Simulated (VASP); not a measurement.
# Si6Ge in VASP: a series of runs

Runs on Si6Ge. Level: PBE. Tasks: single point.

All numbers are computed with VASP 6.6.1; they aren't measurements. Logs are shortened: lines on timing, memory, paths and dates and some standing lists are left out, and cuts for length are marked.

### 1 The cell of the first run

It takes space group P6mm (No. 183, hexagonal). The conventional cell has a = 5.076 Å, b = 5.076 Å, c = 4.873 Å, α = 90.00°, β = 90.00°, γ = 120.00°. Si (site symmetry 3m) has 15 Si at 2.84 to 3.82 Å and 3 Ge at 2.93 Å within 3.9 Å. Si (site symmetry 2mm) has 10 Si at 2.54 to 2.85 Å within 3.3 Å. Within 3.2 Å of Si (site symmetry 6mm) lie 2 Ge at 2.43 to 2.44 Å and 6 Si at 2.54 Å. Ge (site symmetry 6mm) has 8 Si at 2.43 to 2.93 Å within 3.2 Å.

The cell was generated, and may not be a known phase.

### 2 Single point, PBE

INCAR

```
  PREC = Accurate
  ENCUT = 500
  EDIFF = 1E-6
  ISMEAR = 0
  SIGMA = 0.2
  LREAL = False
  LASPH = True
  NELM = 120
  ALGO = Normal
  ISIF = 2
  LWAVE = False
  LCHARG = False
  GGA = PE
  NBANDS = 28
  GGA_COMPAT = False
```

KPOINTS

```
Automatic mesh
0
Gamma
  4 4 3
```

POSCAR

```
Si6Ge
1.0
    5.0757259922     -0.0000000030      0.0000000000
   -2.5378629934      4.3957076534      0.0000000000
    0.0000000000      0.0000000000      4.8726346434
Si Ge
6 1
Direct
    0.3333333333      0.6666666667      0.5812890206
    0.6666666667      0.3333333333      0.5812890206
    0.5000000000      0.0000000000      1.0801474805
    0.0000000000      0.5000000000      1.0801474805
    0.5000000000      0.5000000000      1.0801474805
    0.0000000000      0.0000000000      0.0794630270
    0.0000000000      0.0000000000      0.5805416504
```

Potentials or basis: VASP PAW PBE potentials, release 64 (Si, Ge_d).

Run with:

```bash
> cat potpaw_PBE.64/Si/POTCAR potpaw_PBE.64/Ge_d/POTCAR > POTCAR
> mpirun -np 1 vasp_std > vasp.out
```

OUTCAR:

```text
PREC = Accurate
   ENCUT = 500
   EDIFF = 1E-6
   ISMEAR = 0
   LREAL = False
   LASPH = True
   NELM = 120
   ISIF = 2
   GGA = PE

 ion  position               nearest neighbor table
   1  0.333  0.667  0.581-   3 2.84   4 2.84   5 2.84   3 2.85   4 2.85   5 2.85   2 2.93   2 2.93
                             2 2.93   7 2.93   7 2.93   7 2.93
   2  0.667  0.333  0.581-   3 2.84   4 2.84   5 2.84   3 2.85   4 2.85   5 2.85   1 2.93   1 2.93
                             1 2.93   7 2.93   7 2.93   7 2.93
   3  0.500  0.000  0.080-   5 2.54   5 2.54   4 2.54   4 2.54   6 2.54   6 2.54   1 2.84   2 2.84
                             1 2.85   2 2.85
   4  0.000  0.500  0.080-   5 2.54   5 2.54   3 2.54   3 2.54   6 2.54   6 2.54   1 2.84   2 2.84
                             1 2.85   2 2.85
   5  0.500  0.500  0.080-   3 2.54   3 2.54   4 2.54   4 2.54   6 2.54   6 2.54   1 2.84   2 2.84
                             1 2.85   2 2.85
   6  0.000  0.000  0.079-   7 2.43   7 2.44   4 2.54   4 2.54   3 2.54   3 2.54   5 2.54   5 2.54

   7  0.000  0.000  0.581-   6 2.43   6 2.44   1 2.93   2 2.93   1 2.93   2 2.93   2 2.93   1 2.93

  LATTYP: Found a hexagonal cell.
 ALAT       =     5.0757259922
 C/A-ratio  =     0.9599877241

  Lattice vectors:

 A1 = (   5.0757259922,  -0.0000000030,   0.0000000000)
 A2 = (  -2.5378629934,   4.3957076534,   0.0000000000)
 A3 = (   0.0000000000,   0.0000000000,   4.8726346434)

Analysis of symmetry for initial positions (statically):
=====================================================================
 Subroutine PRICEL returns:
 Original cell was already a primitive cell.

 Routine SETGRP: Setting up the symmetry group for a
 hexagonal supercell.

 Subroutine GETGRP returns: Found 12 space group operations
 (whereof 12 operations were pure point group operations)
 out of a pool of 24 trial point group operations.

The static configuration has the point symmetry C_6v.

Analysis of symmetry for dynamics (positions and initial velocities):
=====================================================================
 Subroutine PRICEL returns:
 Original cell was already a primitive cell.

 Routine SETGRP: Setting up the symmetry group for a
 hexagonal supercell.

 Subroutine GETGRP returns: Found 12 space group operations
 (whereof 12 operations were pure point group operations)
 out of a pool of 24 trial point group operations.

The dynamic configuration has the point symmetry C_6v.

 Subroutine INISYM returns: Found 12 space group operations
 (whereof 12 operations are pure point group operations),
 and found     1 'primitive' translations

----------------------------------------------------------------------------------------

                                     Primitive cell

  volume of cell :     108.7153

  direct lattice vectors                    reciprocal lattice vectors
     5.075725992 -0.000000003  0.000000000     0.197016151  0.113747328  0.000000000
    -2.537862993  4.395707653  0.000000000     0.000000000  0.227494656  0.000000000
     0.000000000  0.000000000  4.872634643     0.000000000  0.000000000  0.205227782

  length of vectors
     5.075725992  5.075725992  4.872634643     0.227494656  0.227494656  0.205227782

  position of ions in fractional coordinates (direct lattice)
     0.333333333  0.666666667  0.581289021
     0.666666667  0.333333333  0.581289021
     0.500000000  1.000000000  0.080147481
     1.000000000  0.500000000  0.080147481
     0.500000000  0.500000000  0.080147481
     0.000000000  0.000000000  0.079463027
     0.000000000  0.000000000  0.580541650

  ion indices of the primitive-cell ions
   primitive index   ion index
                 1           1
                 2           2
                 3           3
                 4           4
                 5           5
                 6           6
                 7           7

----------------------------------------------------------------------------------------

 KPOINTS: Automatic mesh

Automatic generation of k-mesh.
 Grid dimensions read from file:
 generate k-points for:    4    4    3

 Generating k-lattice:

  Cartesian coordinates                     Fractional coordinates (reciprocal lattice)
     0.049254038  0.028436832  0.000000000     0.250000000 -0.000000000  0.000000000
     0.000000000  0.056873664  0.000000000    -0.000000000  0.250000000  0.000000000
     0.000000000  0.000000000  0.068409261     0.000000000  0.000000000  0.333333333

  Length of vectors
     0.056873664  0.056873664  0.068409261

  Shift w.r.t. Gamma in fractional coordinates (k-lattice)
     0.000000000  0.000000000  0.000000000

 Subroutine IBZKPT returns following result:
 ===========================================

 Found      8 irreducible k-points:

 Following reciprocal coordinates:
            Coordinates               Weight
  0.000000  0.000000  0.000000      1.000000
  0.250000  0.000000  0.000000      6.000000
  0.500000  0.000000  0.000000      3.000000
  0.250000  0.250000  0.000000      6.000000
  0.000000  0.000000  0.333333      2.000000
  0.250000  0.000000  0.333333     12.000000
  0.500000  0.000000  0.333333      6.000000
  0.250000  0.250000  0.333333     12.000000
   k-points           NKPTS =      8   k-points in BZ     NKDIM =      8   number of bands    NBANDS=     28
   number of dos      NEDOS =    301   number of ions     NIONS =      7
   total plane-waves  NPLWV =  57600
   dimension x,y,z NGX =    40 NGY =   40 NGZ =   36
   dimension x,y,z NGXF=    80 NGYF=   80 NGZF=   72
   ions per type =               6   1
   NGX,Y,Z   is equivalent  to a cutoff of  13.10, 13.10, 12.28 a.u.
   NGXF,Y,Z  is equivalent  to a cutoff of  26.20, 26.20, 24.57 a.u.
 SYSTEM =  unknown system
   PREC   = accura    normal or accurate (medium, high low for compatibility)
   ISTART =      0    job   : 0-new  1-cont  2-samecut
   ICHARG =      2    charge: 1-file 2-atom 10-const
   ISPIN  =      1    spin polarized calculation?
   LNONCOLLINEAR =      F non collinear calculations
   LSORBIT =      F    spin-orbit coupling
   LASPH  =      T    aspherical Exc in radial PAW
   ENCUT  =  500.0 eV  36.75 Ry    6.06 a.u.   9.25  9.25  8.88*2*pi/ulx,y,z
   NELM   =    120;   NELMIN=  2; NELMDL= -5     # of ELM steps
   EDIFF  = 0.1E-05   stopping-criterion for ELM
   LREAL  =      F    real-space projection
   EDIFFG = 0.1E-04   stopping-criterion for IOM
   NSW    =      0    number of steps for IOM
   IBRION =     -1    ionic relax: 0-MD 1-quasi-New 2-CG
   NFREE  =      0    steps in history (QN), initial steepest desc. (CG)
   ISIF   =      2    stress and relaxation
   ISYM   =      2    0-nonsym 1-usesym 2-fastsym
   POTIM  = 0.5000    time-step for ionic-motion
   TEBEG  =    0.0;   TEEND  =   0.0 temperature during run
   PSTRESS=    0.0 pullay stress
   NELECT =      38.0000    total number of electrons
   NUPDOWN=      -1.0000    fix difference up-down
   EMIN   =  10.00;   EMAX   =-10.00  energy-range for DOS
   EFERMI =   0.00;   METHOD = LEGACY
   ISMEAR =     0;   SIGMA  =   0.20  broadening in eV -4-tet -1-fermi 0-gaus
   EFERMI_NEDOS =   21; number of points for ismear=-14 and -15
   IALGO  =     38    algorithm
   IMIX   =      4    mixing-type and parameters
     AMIX     =   0.40;   BMIX     =  1.00
     AMIX_MAG =   1.60;   BMIX_MAG =  1.00
  volume/ion in A,a.u.               =      15.53       104.81
  Fermi-wavevector in a.u.,A,eV,Ry     =   1.153203  2.179238 18.094077  1.329877
  Thomas-Fermi vector in A             =   2.289849
   LORBIT       =      0    0 simple, 1 ext, 2 COOP (PROOUT), +10 PAW based schemes
   GGA     = PE    functional components
   LHFCALC =     F    Hartree Fock is set to
   AEXX    =    0.0000 exact exchange contribution
   IVDW    =     0    specifies the selected vdW correction
   LEPSILON=     F    determine dielectric tensor
   LRPA    =     F    only Hartree local field effects (RPA)
 non-spin polarized calculation
 Gauss-broadening in eV      SIGMA  =   0.20
  energy-cutoff  :      500.00
  volume of cell :      108.72
 maximum number of plane-waves:      2774
 NGX is ok and might be reduce to    40

 number of electron      38.0000003 magnetization

 Free energy of the ion-electron system (eV)
  ---------------------------------------------------
  ext. energy  EPLUGINS =         0.00000000
  ---------------------------------------------------
  free energy    TOTEN  =       -33.40603298 eV

  energy without entropy =      -33.35221977  energy(sigma->0) =      -33.37912638

 E-fermi :   9.0174     XC(G=0): -11.0576

 val. band max:        8.9837874234   @ k =   0.2500   0.0000   0.0000
 cond. band min:       9.0938676792   @ k =   0.2500   0.2500   0.3333
 fundamental gap:      0.1100802558
 Fermi energy:         9.0174058236

 k-point     1 :       0.0000    0.0000    0.0000
  band No.  band energies     occupation
      1     -15.6373      2.00000
      2     -15.6373      2.00000
      3     -15.6007      2.00000
      4     -15.5779      2.00000
      5     -15.5779      2.00000
      6      -5.0047      2.00000
[... 20 lines left out ...]
     27      15.0471      0.00000
     28      15.0471      0.00000

 k-point     2 :       0.2500    0.0000    0.0000
  band No.  band energies     occupation
      1     -15.6374      2.00000
      2     -15.6370      2.00000
      3     -15.6005      2.00000
      4     -15.5780      2.00000
      5     -15.5779      2.00000
      6      -4.5370      2.00000
[... 20 lines left out ...]
     27      13.2713      0.00000
     28      14.2798      0.00000

 k-point     3 :       0.5000    0.0000    0.0000
  band No.  band energies     occupation
      1     -15.6374      2.00000
      2     -15.6367      2.00000
      3     -15.6003      2.00000
      4     -15.5781      2.00000
      5     -15.5780      2.00000
      6      -3.2120      2.00000
[... 120 lines left out ...]
      3     -15.5980      2.00000
      4     -15.5784      2.00000
      5     -15.5782      2.00000
      6      -2.6244      2.00000
[... 20 lines left out ...]
     27      12.6834      0.00000
     28      13.5218      0.00000

 k-point     8 :       0.2500    0.2500    0.3333
  band No.  band energies     occupation
      1     -15.6372      2.00000
      2     -15.6368      2.00000
      3     -15.5980      2.00000
      4     -15.5783      2.00000
      5     -15.5782      2.00000
      6      -3.0461      2.00000
[... 20 lines left out ...]
     27      13.4772      0.00000
     28      14.0139      0.00000

------------------------ aborting loop because EDIFF is reached ----------------------------------------

  FORCE on cell =-STRESS in cart. coord.  units (eV):
  Direction    XX          YY          ZZ          XY          YZ          ZX
  --------------------------------------------------------------------------------------
  -------------------------------------------------------------------------------------
  Total        0.4469081      0.4469081      0.1526909      0.0000000      0.0000000      0.0000000
  in kB        6.5862462      6.5862462      2.2502604      0.0000000      0.0000000      0.0000000
  external PRESSURE =       5.1409176 kB  Pullay stress =       0.0000000 kB

 VOLUME and BASIS-vectors are now :
 -----------------------------------------------------------------------------
  energy-cutoff  :      500.00
  volume of cell :      108.72
      direct lattice vectors                 reciprocal lattice vectors
     5.075725992 -0.000000003  0.000000000     0.197016151  0.113747328  0.000000000
    -2.537862993  4.395707653  0.000000000     0.000000000  0.227494656  0.000000000
     0.000000000  0.000000000  4.872634643     0.000000000  0.000000000  0.205227782

 POSITION                                       TOTAL-FORCE (eV/Angst)
 -----------------------------------------------------------------------------------
      0.00000      2.93047      2.83241        -0.000000     -0.000000     -0.004561
      2.53786      1.46524      2.83241        -0.000000      0.000000     -0.004561
      2.53786     -0.00000      0.39053        -0.000000     -0.000000      0.001501
     -1.26893      2.19785      0.39053        -0.000000     -0.000000      0.001501
      1.26893      2.19785      0.39053        -0.000000     -0.000000      0.001501
      0.00000      0.00000      0.38719        -0.000000     -0.000000      0.060189
      0.00000      0.00000      2.82877         0.000000      0.000000     -0.055570
 -----------------------------------------------------------------------------------
    total drift:                                0.000000      0.000001     -0.000143

  FREE ENERGIE OF THE ION-ELECTRON SYSTEM (eV)
  ---------------------------------------------------
  free  energy   TOTEN  =       -33.4060329839 eV

  energy  without entropy=      -33.3522197741  energy(sigma->0) =      -33.37912638
```

It took 25 s on 1 thread of Intel Xeon (Emerald Rapids), shared host; peak memory 0.23 GiB.

Results:

- Free energy: -33.4060 eV
- Pressure: 0.5 GPa
- Largest force: 0.060 eV/Å
- Band gap on the k mesh: zero (bands 19 and 20 overlap by 2.72 eV)

Forces on the atoms (eV/Å):
```
Si   0.000  0.000 -0.005
Si   0.000  0.000 -0.005
Si   0.000  0.000  0.002
Si   0.000  0.000  0.002
Si   0.000  0.000  0.002
Si   0.000  0.000  0.060
Ge   0.000  0.000 -0.056
```

Stress tensor (GPa, compression positive):
```
0.66 0.00 0.00
0.00 0.66 0.00
0.00 0.00 0.23
```

Caveat: the k points lie up to 0.43 Å⁻¹ apart, too coarse for converged energies and pressures of a metal.

### 3 Single point, PBE

This run uses another cell than the first one, of 18.59 Å³/atom.

INCAR

```
SYSTEM = Si6Ge
PREC     = Accurate       ! precision mode
ENCUT    = 500            ! plane-wave cutoff, eV
EDIFF    = 1E-6           ! SCF threshold, eV
ISMEAR   = 0              ! smearing method
SIGMA    = 0.2            ! smearing width, eV
LREAL    = .FALSE.        ! projectors in reciprocal space
LASPH    = .TRUE.         ! aspherical terms in the spheres
NELM     = 120            ! most SCF steps
ALGO     = Normal         ! electronic algorithm
ISIF     = 2              ! what is computed and relaxed
LWAVE    = .FALSE.        ! write WAVECAR
LCHARG   = .FALSE.        ! write CHGCAR
GGA      = PE             ! functional
NBANDS   = 28             ! bands
GGA_COMPAT= .FALSE.
```

KPOINTS

```
regular mesh
0
G
  4 4 3
  0 0 0
```

POSCAR

```
Si6Ge
1.0
    4.4734892678      0.0000000000      0.0000000000
   -2.2367446339      3.8741553495      0.0000000000
    0.0000000000      0.0000000000      7.5101549891
Si Ge
6 1
Direct
    0.3333333333      0.6666666667      0.3268085934
    0.3333333333      0.6666666667      0.6731914066
    0.6666666667      0.3333333333      0.6731914066
    0.6666666667      0.3333333333      0.3268085934
    0.3333333333      0.6666666667      0.0000000000
    0.6666666667      0.3333333333      0.0000000000
    0.0000000000      0.0000000000      0.0000000000
```

Potentials or basis: VASP PAW PBE potentials, release 64 (Si, Ge_d).

Run with:

```bash
> cat potpaw_PBE.64/Si/POTCAR potpaw_PBE.64/Ge_d/POTCAR > POTCAR
> mpirun -np 1 vasp_std > vasp.out
```

OUTCAR:

```text
SYSTEM = Si6Ge
   PREC = Accurate
   ENCUT = 500
   EDIFF = 1E-6
   ISMEAR = 0
   LREAL = .FALSE.
   LASPH = .TRUE.
   NELM = 120
   ISIF = 2
   GGA = PE

 ion  position               nearest neighbor table
   1  0.333  0.667  0.327-   5 2.45   4 2.58   4 2.58   4 2.58   2 2.60
   2  0.333  0.667  0.673-   5 2.45   3 2.58   3 2.58   3 2.58   1 2.60
   3  0.667  0.333  0.673-   6 2.45   2 2.58   2 2.58   2 2.58   4 2.60
   4  0.667  0.333  0.327-   6 2.45   1 2.58   1 2.58   1 2.58   3 2.60
[... 445 lines left out ...]
  Total       -0.2209554     -0.2209554      0.0707590      0.0000000      0.0000000      0.0000000
  in kB       -2.7198364     -2.7198364      0.8710036      0.0000000      0.0000000      0.0000000
  external PRESSURE =      -1.5228897 kB  Pullay stress =       0.0000000 kB

 VOLUME and BASIS-vectors are now :
 -----------------------------------------------------------------------------
  energy-cutoff  :      500.00
  volume of cell :      130.16
      direct lattice vectors                 reciprocal lattice vectors
     4.473489268  0.000000000  0.000000000     0.223539153  0.129060390  0.000000000
    -2.236744634  3.874155350  0.000000000     0.000000000  0.258120780  0.000000000
     0.000000000  0.000000000  7.510154989     0.000000000  0.000000000  0.133153044

 POSITION                                       TOTAL-FORCE (eV/Angst)
 -----------------------------------------------------------------------------------
     -0.00000      2.58277      2.45438         0.000000      0.000000      0.006386
     -0.00000      2.58277      5.05577        -0.000000      0.000000     -0.006386
      2.23674      1.29139      5.05577         0.000000     -0.000000     -0.006386
      2.23674      1.29139      2.45438         0.000000     -0.000000      0.006386
     -0.00000      2.58277      0.00000        -0.000000     -0.000000      0.000000
      2.23674      1.29139      0.00000         0.000000      0.000000      0.000000
      0.00000      0.00000      0.00000         0.000000      0.000000      0.000000
 -----------------------------------------------------------------------------------
    total drift:                                0.000000     -0.000000      0.000000

  FREE ENERGIE OF THE ION-ELECTRON SYSTEM (eV)
  ---------------------------------------------------
  free  energy   TOTEN  =       -33.8822956714 eV

  energy  without entropy=      -33.8139327693  energy(sigma->0) =      -33.84811422
```

OSZICAR:

```text
N       E                     dE             d eps       ncg     rms          rms(c)
DAV:   1     0.204538629850E+03    0.20454E+03   -0.16255E+04   580   0.183E+03
DAV:   2    -0.334579802554E+01   -0.20788E+03   -0.19767E+03   500   0.499E+02
DAV:   3    -0.331908380756E+02   -0.29845E+02   -0.28982E+02   560   0.101E+02
DAV:   4    -0.343901497381E+02   -0.11993E+01   -0.11889E+01   560   0.220E+01
DAV:   5    -0.344190019308E+02   -0.28852E-01   -0.28842E-01   588   0.370E+00    0.702E+00
DAV:   6    -0.339655924529E+02    0.45341E+00   -0.92128E-01   600   0.524E+00    0.404E+00
DAV:   7    -0.338919158326E+02    0.73677E-01   -0.31665E-01   544   0.257E+00    0.138E+00
DAV:   8    -0.338828294235E+02    0.90864E-02   -0.45419E-02   560   0.139E+00    0.386E-01
DAV:   9    -0.338819991298E+02    0.83029E-03   -0.10266E-02   576   0.698E-01    0.180E-01
DAV:  10    -0.338821489817E+02   -0.14985E-03   -0.12544E-03   584   0.340E-01    0.100E-01
DAV:  11    -0.338822736446E+02   -0.12466E-03   -0.19427E-04   504   0.715E-02    0.198E-02
DAV:  12    -0.338822902386E+02   -0.16594E-04   -0.56565E-05   596   0.712E-02    0.127E-02
DAV:  13    -0.338822950703E+02   -0.48317E-05   -0.77297E-06   500   0.148E-02    0.455E-03
DAV:  14    -0.338822956714E+02   -0.60109E-06   -0.18587E-06   420   0.134E-02
   1 F= -.33882296E+02 E0= -.33848114E+02  d E =-.683629E-01
```

Wall time 26 s (1 thread of Intel Xeon (Emerald Rapids), shared host); peak memory 0.24 GiB.

What came out:

| Quantity | Value |
| --- | --- |
| Free energy | -33.8823 eV |
| Pressure | -0.2 GPa |
| Largest force | 0.006 eV/Å |
| Band gap on the k mesh | zero (bands 19 and 20 overlap by 1.89 eV) |

Forces on the atoms (eV/Å):
```
Si   0.000  0.000  0.006
Si   0.000  0.000 -0.006
Si   0.000  0.000 -0.006
Si   0.000  0.000  0.006
Si   0.000  0.000  0.000
Si   0.000  0.000  0.000
Ge   0.000  0.000  0.000
```

Caveat: the k points lie up to 0.41 Å⁻¹ apart, too coarse for converged energies and pressures of a metal.

The gap in the log of VASP goes by the Fermi energy; the results here count the filled bands.